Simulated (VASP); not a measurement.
# BaOs (Pm-3m) in VASP: a series of runs

BaOs is run at these levels: PBE; tasks: single point.

Program: VASP 6.6.1. These are calculated values, not measurements. Logs are shortened: lines on timing, memory, paths and dates and some standing lists are left out, and cuts for length are marked.

### Step 1. The cell of the first run

It takes space group Pm-3m (No. 221, cubic). The conventional cell has a = 3.848 Å, b = 3.848 Å, c = 3.848 Å, α = 90.00°, β = 90.00°, γ = 90.00°. Within 4.4 Å of Ba (site symmetry m-3m) lie 8 Os at 3.33 Å and 6 Ba at 3.85 Å. Within 4.4 Å of Os (site symmetry m-3m) lie 8 Ba at 3.33 Å and 6 Os at 3.85 Å.

### Step 2. Single point, PBE (28.50 Å³/atom)

INCAR reads:

```
ALGO = Normal
EDIFF = 1E-6
ENCUT = 600
GGA = PE
GGA_COMPAT = F
ISIF = 2
ISMEAR = 0
LASPH = T
LCHARG = F
LREAL = F
LWAVE = F
NBANDS = 16
NELM = 120
PREC = Accurate
SIGMA = 0.05
```

KPOINTS reads:

```
k-points
0
Gamma
  8 8 8
```

POSCAR reads:

```
BaOs
1.0
    3.8483049089      0.0000000000      0.0000000000
    0.0000000000      3.8483049089      0.0000000000
    0.0000000000      0.0000000000      3.8483049089
Ba Os
1 1
Direct
    0.0000000000      0.0000000000      0.0000000000
    0.5000000000      0.5000000000      0.5000000000
```

Potentials or basis: VASP PAW PBE potentials, release 64 (Ba_sv, Os).

Launch:

```bash
$ cat potpaw_PBE.64/Ba_sv/POTCAR potpaw_PBE.64/Os/POTCAR > POTCAR
$ mpirun -np 1 vasp_std > vasp.out
```

OUTCAR:

```text
EDIFF = 1E-6
   ENCUT = 600
   GGA = PE
   ISIF = 2
   ISMEAR = 0
   LASPH = T
   LREAL = F
   NELM = 120
   PREC = Accurate

 ion  position               nearest neighbor table
   1  0.000  0.000  0.000-   2 3.33   2 3.33   2 3.33   2 3.33   2 3.33   2 3.33   2 3.33   2 3.33

   2  0.500  0.500  0.500-   1 3.33   1 3.33   1 3.33   1 3.33   1 3.33   1 3.33   1 3.33   1 3.33

  LATTYP: Found a simple cubic cell.
 ALAT       =     3.8483049089

  Lattice vectors:

 A1 = (   3.8483049089,   0.0000000000,   0.0000000000)
 A2 = (   0.0000000000,   3.8483049089,   0.0000000000)
 A3 = (   0.0000000000,   0.0000000000,   3.8483049089)

Analysis of symmetry for initial positions (statically):
=====================================================================
 Subroutine PRICEL returns:
 Original cell was already a primitive cell.

 Routine SETGRP: Setting up the symmetry group for a
 simple cubic supercell.

 Subroutine GETGRP returns: Found 48 space group operations
 (whereof 48 operations were pure point group operations)
 out of a pool of 48 trial point group operations.

The static configuration has the point symmetry O_h .

Analysis of symmetry for dynamics (positions and initial velocities):
=====================================================================
 Subroutine PRICEL returns:
 Original cell was already a primitive cell.

 Routine SETGRP: Setting up the symmetry group for a
 simple cubic supercell.

 Subroutine GETGRP returns: Found 48 space group operations
 (whereof 48 operations were pure point group operations)
 out of a pool of 48 trial point group operations.

The dynamic configuration has the point symmetry O_h .

 Subroutine INISYM returns: Found 48 space group operations
 (whereof 48 operations are pure point group operations),
 and found     1 'primitive' translations

----------------------------------------------------------------------------------------

                                     Primitive cell

  volume of cell :      56.9913

  direct lattice vectors                    reciprocal lattice vectors
     3.848304909  0.000000000  0.000000000     0.259854669  0.000000000  0.000000000
     0.000000000  3.848304909  0.000000000     0.000000000  0.259854669  0.000000000
     0.000000000  0.000000000  3.848304909     0.000000000  0.000000000  0.259854669

  length of vectors
     3.848304909  3.848304909  3.848304909     0.259854669  0.259854669  0.259854669

  position of ions in fractional coordinates (direct lattice)
     0.000000000  0.000000000  0.000000000
     0.500000000  0.500000000  0.500000000

  ion indices of the primitive-cell ions
   primitive index   ion index
                 1           1
                 2           2

----------------------------------------------------------------------------------------

 KPOINTS: k-points

Automatic generation of k-mesh.
 Grid dimensions read from file:
 generate k-points for:    8    8    8

 Generating k-lattice:

  Cartesian coordinates                     Fractional coordinates (reciprocal lattice)
     0.032481834  0.000000000  0.000000000     0.125000000  0.000000000  0.000000000
     0.000000000  0.032481834  0.000000000     0.000000000  0.125000000  0.000000000
     0.000000000  0.000000000  0.032481834     0.000000000  0.000000000  0.125000000

  Length of vectors
     0.032481834  0.032481834  0.032481834

  Shift w.r.t. Gamma in fractional coordinates (k-lattice)
     0.000000000  0.000000000  0.000000000

 Subroutine IBZKPT returns following result:
 ===========================================

 Found     35 irreducible k-points:

 Following reciprocal coordinates:
            Coordinates               Weight
  0.000000  0.000000  0.000000      1.000000
  0.125000  0.000000  0.000000      6.000000
  0.250000  0.000000  0.000000      6.000000
  0.375000  0.000000  0.000000      6.000000
  0.500000  0.000000  0.000000      3.000000
  0.125000  0.125000  0.000000     12.000000
[... 16 lines left out ...]
  0.375000  0.375000  0.125000     24.000000
  0.500000  0.375000  0.125000     24.000000
 [... further k-points ...]
   k-points           NKPTS =     35   k-points in BZ     NKDIM =     35   number of bands    NBANDS=     16
   number of dos      NEDOS =    301   number of ions     NIONS =      2
   total plane-waves  NPLWV =  32768
   dimension x,y,z NGX =    32 NGY =   32 NGZ =   32
   dimension x,y,z NGXF=    64 NGYF=   64 NGZF=   64
   ions per type =               1   1
   NGX,Y,Z   is equivalent  to a cutoff of  13.82, 13.82, 13.82 a.u.
   NGXF,Y,Z  is equivalent  to a cutoff of  27.65, 27.65, 27.65 a.u.
 SYSTEM =  unknown system
   PREC   = accura    normal or accurate (medium, high low for compatibility)
   ISTART =      0    job   : 0-new  1-cont  2-samecut
   ICHARG =      2    charge: 1-file 2-atom 10-const
   ISPIN  =      1    spin polarized calculation?
   LNONCOLLINEAR =      F non collinear calculations
   LSORBIT =      F    spin-orbit coupling
   LASPH  =      T    aspherical Exc in radial PAW
   ENCUT  =  600.0 eV  44.10 Ry    6.64 a.u.   7.69  7.69  7.69*2*pi/ulx,y,z
   NELM   =    120;   NELMIN=  2; NELMDL= -5     # of ELM steps
   EDIFF  = 0.1E-05   stopping-criterion for ELM
   LREAL  =      F    real-space projection
   EDIFFG = 0.1E-04   stopping-criterion for IOM
   NSW    =      0    number of steps for IOM
   IBRION =     -1    ionic relax: 0-MD 1-quasi-New 2-CG
   NFREE  =      0    steps in history (QN), initial steepest desc. (CG)
   ISIF   =      2    stress and relaxation
   ISYM   =      2    0-nonsym 1-usesym 2-fastsym
   POTIM  = 0.5000    time-step for ionic-motion
   TEBEG  =    0.0;   TEEND  =   0.0 temperature during run
   PSTRESS=    0.0 pullay stress
   NELECT =      18.0000    total number of electrons
   NUPDOWN=      -1.0000    fix difference up-down
   EMIN   =  10.00;   EMAX   =-10.00  energy-range for DOS
   EFERMI =   0.00;   METHOD = LEGACY
   ISMEAR =     0;   SIGMA  =   0.05  broadening in eV -4-tet -1-fermi 0-gaus
   EFERMI_NEDOS =   21; number of points for ismear=-14 and -15
   IALGO  =     38    algorithm
   IMIX   =      4    mixing-type and parameters
     AMIX     =   0.40;   BMIX     =  1.00
     AMIX_MAG =   1.60;   BMIX_MAG =  1.00
  volume/ion in A,a.u.               =      28.50       192.30
  Fermi-wavevector in a.u.,A,eV,Ry     =   1.114884  2.106825 16.911571  1.242965
  Thomas-Fermi vector in A             =   2.251483
   LORBIT       =      0    0 simple, 1 ext, 2 COOP (PROOUT), +10 PAW based schemes
   GGA     = PE    functional components
   LHFCALC =     F    Hartree Fock is set to
   AEXX    =    0.0000 exact exchange contribution
   IVDW    =     0    specifies the selected vdW correction
   LEPSILON=     F    determine dielectric tensor
   LRPA    =     F    only Hartree local field effects (RPA)
 non-spin polarized calculation
 Gauss-broadening in eV      SIGMA  =   0.05
  energy-cutoff  :      600.00
  volume of cell :       56.99
 maximum number of plane-waves:      1935
 NGX is ok and might be reduce to    32

 number of electron      17.9999999 magnetization

 Free energy of the ion-electron system (eV)
  ---------------------------------------------------
  ext. energy  EPLUGINS =         0.00000000
  ---------------------------------------------------
  free energy    TOTEN  =        -9.97254403 eV

  energy without entropy =       -9.96283823  energy(sigma->0) =       -9.96769113

 E-fermi :   3.0529     XC(G=0): -10.2470

 val. band max:        3.0439254326   @ k =   0.5000   0.3750   0.3750
 cond. band min:       3.0550203017   @ k =   0.3750   0.3750   0.2500
 fundamental gap:      0.0110948691
 Fermi energy:         3.0529333966

 k-point     1 :       0.0000    0.0000    0.0000
  band No.  band energies     occupation
      1     -23.5144      2.00000
      2      -8.3925      2.00000
      3      -8.3925      2.00000
      4      -8.3925      2.00000
      5      -0.9735      2.00000
      6       1.0653      2.00000
[... 8 lines left out ...]
     15      10.7794      0.00000
     16      11.1486      0.00000

 k-point     2 :       0.1250    0.0000    0.0000
  band No.  band energies     occupation
      1     -23.5003      2.00000
      2      -8.5895      2.00000
      3      -8.3835      2.00000
      4      -8.3835      2.00000
      5      -0.6620      2.00000
      6       1.1499      2.00000
[... 8 lines left out ...]
     15      10.0343      0.00000
     16      11.0093      0.00000

 k-point     3 :       0.2500    0.0000    0.0000
  band No.  band energies     occupation
      1     -23.4659      2.00000
      2      -9.0194      2.00000
      3      -8.3617      2.00000
      4      -8.3617      2.00000
      5       0.1436      2.00000
      6       1.3773      2.00000
[... 8 lines left out ...]
     15       9.6247      0.00000
     16      10.6840      0.00000

 k-point     4 :       0.3750    0.0000    0.0000
  band No.  band energies     occupation
      1     -23.4309      2.00000
      2      -9.4007      2.00000
      3      -8.3398      2.00000
      4      -8.3398      2.00000
      5       1.1820      2.00000
      6       1.6518      2.00000
[... 8 lines left out ...]
     15      10.3713      0.00000
     16      10.8510      0.00000
[... 324 lines left out ...]
 k-point    22 :       0.5000    0.2500    0.1250
  band No.  band energies     occupation
      1     -23.3636      2.00000
      2      -9.3727      2.00000
      3      -8.7987      2.00000
      4      -8.4136      2.00000
      5       1.0173      2.00000
      6       1.9886      2.00000
[... 8 lines left out ...]
     15      10.0310      0.00000
     16      12.2874      0.00000

 k-point    23 :       0.3750    0.3750    0.1250
  band No.  band energies     occupation
      1     -23.3468      2.00000
      2      -9.1741      2.00000
      3      -9.1224      2.00000
      4      -8.3860      2.00000
      5       0.6818      2.00000
      6       1.8908      2.00000
[... 8 lines left out ...]
     15      10.0522      0.00000
     16      11.8720      0.00000

 k-point    24 :       0.5000    0.3750    0.1250
  band No.  band energies     occupation
      1     -23.3343      2.00000
      2      -9.2741      2.00000
      3      -9.1098      2.00000
      4      -8.3666      2.00000
      5       0.5359      2.00000
      6       1.8228      2.00000
[... 8 lines left out ...]
     15      10.3881      0.00000
     16      11.5170      0.00000

 [... further k-points ...]

------------------------ aborting loop because EDIFF is reached ----------------------------------------

  FORCE on cell =-STRESS in cart. coord.  units (eV):
  Direction    XX          YY          ZZ          XY          YZ          ZX
  --------------------------------------------------------------------------------------
  -------------------------------------------------------------------------------------
  Total       -0.9271640     -0.9271640     -0.9271640      0.0000000      0.0000000      0.0000000
  in kB      -26.0650581    -26.0650581    -26.0650581      0.0000000      0.0000000      0.0000000
  external PRESSURE =     -26.0650581 kB  Pullay stress =       0.0000000 kB

 VOLUME and BASIS-vectors are now :
 -----------------------------------------------------------------------------
  energy-cutoff  :      600.00
  volume of cell :       56.99
      direct lattice vectors                 reciprocal lattice vectors
     3.848304909  0.000000000  0.000000000     0.259854669  0.000000000  0.000000000
     0.000000000  3.848304909  0.000000000     0.000000000  0.259854669  0.000000000
     0.000000000  0.000000000  3.848304909     0.000000000  0.000000000  0.259854669

 POSITION                                       TOTAL-FORCE (eV/Angst)
 -----------------------------------------------------------------------------------
      0.00000      0.00000      0.00000         0.000000      0.000000      0.000000
      1.92415      1.92415      1.92415         0.000000      0.000000      0.000000
 -----------------------------------------------------------------------------------
    total drift:                                0.000000      0.000000     -0.000000

  FREE ENERGIE OF THE ION-ELECTRON SYSTEM (eV)
  ---------------------------------------------------
  free  energy   TOTEN  =        -9.9725440256 eV

  energy  without entropy=       -9.9628382313  energy(sigma->0) =       -9.96769113
```

Wall time 44 s (1 thread of Intel Xeon 8481C, shared host); peak memory 0.2 GiB.

Results:

```
Free energy            : -9.9725 eV
Pressure               : -2.6 GPa
Band gap on the k mesh : zero (bands 9 and 10 overlap by 1.08 eV)
```

Caveat: spin-orbit coupling is left out, which moves the levels of the heavy elements.

### Step 3. Single point, PBE (24.87 Å³/atom)

This run uses another cell than the first one, of 24.87 Å³/atom.

INCAR reads:

```
SYSTEM = BaOs
PREC     = Accurate       ! precision mode
ENCUT    = 600            ! plane-wave cutoff, eV
EDIFF    = 1E-6           ! SCF threshold, eV
ISMEAR   = 0              ! smearing method
SIGMA    = 0.05           ! smearing width, eV
LREAL    = .FALSE.        ! projectors in reciprocal space
LASPH    = .TRUE.         ! aspherical terms in the spheres
NELM     = 120            ! most SCF steps
ALGO     = Normal         ! electronic algorithm
ISIF     = 2              ! what is computed and relaxed
LWAVE    = .FALSE.        ! write WAVECAR
LCHARG   = .TRUE.         ! write CHGCAR
GGA      = PE             ! functional
LELF     = .TRUE.         ! ELF
LVHAR    = .TRUE.       
NBANDS   = 16             ! bands
GGA_COMPAT= .FALSE.
```

KPOINTS reads:

```
regular mesh
0
G
  8 8 8
  0 0 0
```

POSCAR reads:

```
BaOs
1.0
    3.6775816525      0.0000000000      0.0000000000
    0.0000000000      3.6775816525      0.0000000000
    0.0000000000      0.0000000000      3.6775816525
Ba Os
1 1
Direct
    0.0000000000      0.0000000000      0.0000000000
    0.5000000000      0.5000000000      0.5000000000
```

Potentials or basis: VASP PAW PBE potentials, release 64 (Ba_sv, Os).

Launch:

```bash
$ cat potpaw_PBE.64/Ba_sv/POTCAR potpaw_PBE.64/Os/POTCAR > POTCAR
$ mpirun -np 1 vasp_std > vasp.out
```

It took 16 s on 1 thread of Intel Xeon (Emerald Rapids), shared host; peak memory 0.19 GiB.

It converged, with:

- Free energy: -9.9520 eV
- Pressure: 4.5 GPa
- Band gap on the k mesh: zero (bands 9 and 10 overlap by 1.24 eV)

Levels at points of the mesh, in eV from the Fermi level:
```
           k point  band 7  band 8  band 9  band 10  band 11  band 12
(0.00, 0.00, 0.00)   -2.58   -0.27   -0.27    -0.27     4.15     4.15
(0.50, 0.00, 0.00)   -0.16   -0.08   -0.08     0.04     1.18     2.05
(0.50, 0.50, 0.00)   -1.26   -1.26    0.76     0.87     4.12     4.12
(0.50, 0.50, 0.50)   -0.07   -0.07   -0.07    -0.07     0.81     0.81
```

Caveat: the cell stands under pressure; spin-orbit coupling is left out, which moves the levels of the heavy elements.

### Step 4. Single point, PBE (27.72 Å³/atom)

This run uses another cell than the first one, of 27.72 Å³/atom.

INCAR reads:

```
PREC = Accurate
ENCUT = 600
EDIFF = 1E-6
ISMEAR = 0
SIGMA = 0.05
LREAL = False
LASPH = True
NELM = 120
ALGO = Normal
ISIF = 2
LWAVE = False
LCHARG = True
GGA = PE
LELF = True
LVHAR = True
NBANDS = 16
GGA_COMPAT = False
```

KPOINTS reads:

```
regular mesh
0
Gamma
  8 8 8
```

POSCAR reads:

```
BaOs
1.0
    3.8129973689      0.0000000000      0.0000000000
    0.0000000000      3.8129973689      0.0000000000
    0.0000000000      0.0000000000      3.8129973689
Ba Os
1 1
Direct
    0.0000000000      0.0000000000      0.0000000000
    0.5000000000      0.5000000000      0.5000000000
```

Potentials or basis: VASP PAW PBE potentials, release 64 (Ba_sv, Os).

Launch:

```bash
$ cat potpaw_PBE.64/Ba_sv/POTCAR potpaw_PBE.64/Os/POTCAR > POTCAR
$ mpirun -np 1 vasp_std > vasp.out
```

OUTCAR:

```text
PREC = Accurate
   ENCUT = 600
   EDIFF = 1E-6
   ISMEAR = 0
   LREAL = False
   LASPH = True
   NELM = 120
   ISIF = 2
   GGA = PE

 ion  position               nearest neighbor table
   1  0.000  0.000  0.000-   2 3.30   2 3.30   2 3.30   2 3.30   2 3.30   2 3.30   2 3.30   2 3.30

   2  0.500  0.500  0.500-   1 3.30   1 3.30   1 3.30   1 3.30   1 3.30   1 3.30   1 3.30   1 3.30

  LATTYP: Found a simple cubic cell.
 ALAT       =     3.8129973689

  Lattice vectors:

[... 643 lines left out ...]
------------------------ aborting loop because EDIFF is reached ----------------------------------------

  FORCE on cell =-STRESS in cart. coord.  units (eV):
  Direction    XX          YY          ZZ          XY          YZ          ZX
  --------------------------------------------------------------------------------------
  -------------------------------------------------------------------------------------
  Total       -0.5333613     -0.5333613     -0.5333613      0.0000000     -0.0000000      0.0000000
  in kB      -15.4146115    -15.4146115    -15.4146115      0.0000000     -0.0000000      0.0000000
  external PRESSURE =     -15.4146115 kB  Pullay stress =       0.0000000 kB

 VOLUME and BASIS-vectors are now :
 -----------------------------------------------------------------------------
  energy-cutoff  :      600.00
  volume of cell :       55.44
      direct lattice vectors                 reciprocal lattice vectors
     3.812997369  0.000000000  0.000000000     0.262260868  0.000000000  0.000000000
     0.000000000  3.812997369  0.000000000     0.000000000  0.262260868  0.000000000
     0.000000000  0.000000000  3.812997369     0.000000000  0.000000000  0.262260868

 POSITION                                       TOTAL-FORCE (eV/Angst)
 -----------------------------------------------------------------------------------
      0.00000      0.00000      0.00000         0.000000      0.000000      0.000000
      1.90650      1.90650      1.90650         0.000000      0.000000      0.000000
 -----------------------------------------------------------------------------------
    total drift:                                0.000000      0.000000     -0.000000

  FREE ENERGIE OF THE ION-ELECTRON SYSTEM (eV)
  ---------------------------------------------------
  free  energy   TOTEN  =        -9.9926717793 eV

  energy  without entropy=       -9.9837678459  energy(sigma->0) =       -9.98821981
```

stdout:

```text
POSCAR found type information on POSCAR BaOs
 POSCAR found :  2 types and       2 ions
 scaLAPACK will be used
 LDA part: xc-table for (Slater+PW92), standard interpolation
 POSCAR, INCAR and KPOINTS ok, starting setup
 FFT: planning ... GRIDC
 FFT: planning ... GRID_SOFT
 FFT: planning ... GRID
 WAVECAR not read
 entering main loop
```

Wall time 38 s (1 thread of Intel Xeon 8481C, shared host); peak memory 0.19 GiB.

Results:

| Property | Result |
| --- | --- |
| Free energy | -9.9927 eV |
| Pressure | -1.5 GPa |
| Band gap on the k mesh | zero (bands 9 and 10 overlap by 1.11 eV) |

Caveat: spin-orbit coupling is left out, which moves the levels of the heavy elements.

### Step 5. Summary

| cell | gap on the mesh (eV) | pressure (GPa) |
| --- | --- | --- |
| a = 3.848 Å, 2 atoms | none | -2.6 |
| a = 3.678 Å, 2 atoms | none | 4.5 |
| a = 3.813 Å, 2 atoms | none | -1.5 |

Alike in all rows: task single point; level PBE; potentials or basis VASP PAW PBE potentials, release 64 (Ba_sv, Os); no spin polarisation; k mesh 8 × 8 × 8; cutoff (eV) 600; smearing gaussian 0.05 eV.

Caveats: spin-orbit coupling is left out, which moves the levels of the heavy elements; the cell stands under pressure (at least some runs).

Total energies depend on the potentials used, so only differences within one code and one set of settings carry meaning.

The gap in the log of VASP goes by the Fermi energy; the results here count the filled bands.